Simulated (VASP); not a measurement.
Runs of VASP 6.6.1 on Rh. The structure is that of space group Fm-3m (No. 225), or close to it. The cells are those of the table. 

```csv
task,level,potentials or basis,cell,cutoff (eV),gap on the mesh (eV),pressure (GPa),relaxed volume (Å³/atom)
relaxation of cell and atoms,RPBE,"VASP PAW PBE potentials, release 64 (Rh_pv)","relaxed from a = 2.684 Å, angles 60.0°, 1 atom",500,none,0.0,(b)
single point,LDA,"VASP PAW LDA potentials, release 64 (Rh_pv)","a = 2.655 Å, angles 60.0°, 1 atom",500,none,0.9,-
relaxation of cell and atoms,LDA,"VASP PAW LDA potentials, release 64 (Rh_pv)","relaxed from a = 2.684 Å, angles 60.0°, 1 atom",500,none,0.0,13.28
single point,r2SCAN+D4,"VASP PAW PBE potentials, release 64 (Rh_pv)","a = 2.680 Å, angles 60.0°, 1 atom",550,none,1.2,-
relaxation of cell and atoms,PBE+D3(BJ),"VASP PAW PBE potentials, release 64 (Rh_pv)","relaxed from a = 2.684 Å, angles 60.0°, 1 atom",500,none,-0.1,(a)
```

Alike in all rows: no spin polarisation; k mesh 11 × 11 × 11; smearing methfessel-paxton 0.05 eV.

Task: Fill in the values left out.

Result: (a) 13.67; (b) 14.34.

Caveats: the PAW data sets were made with another functional, which shifts forces and pressure a little (at least some runs); an empty level that is flat over the whole mesh can mark a ghost state of the potentials, or a narrow d or f band (at least some runs).

A k mesh can miss the band edges, and the runs leave out spin-orbit coupling on Rh.

A gap of «none» marks levels without a gap at the run's occupations.

Wall times: LDA single point, 4.4 s; PBE+D3(BJ) cell relaxation, 8.4 s; LDA cell relaxation, 24 s; RPBE cell relaxation, 26 s; r2SCAN+D4 single point, 37 s. They ran on one MPI rank of Intel Xeon (Emerald Rapids) or Intel Xeon 8481C. Launch command: `mpirun -np 1 vasp_std > vasp.out`. The times give a sense of scale, and aren't a controlled comparison. The machines were shared with other jobs, which can slow a run.
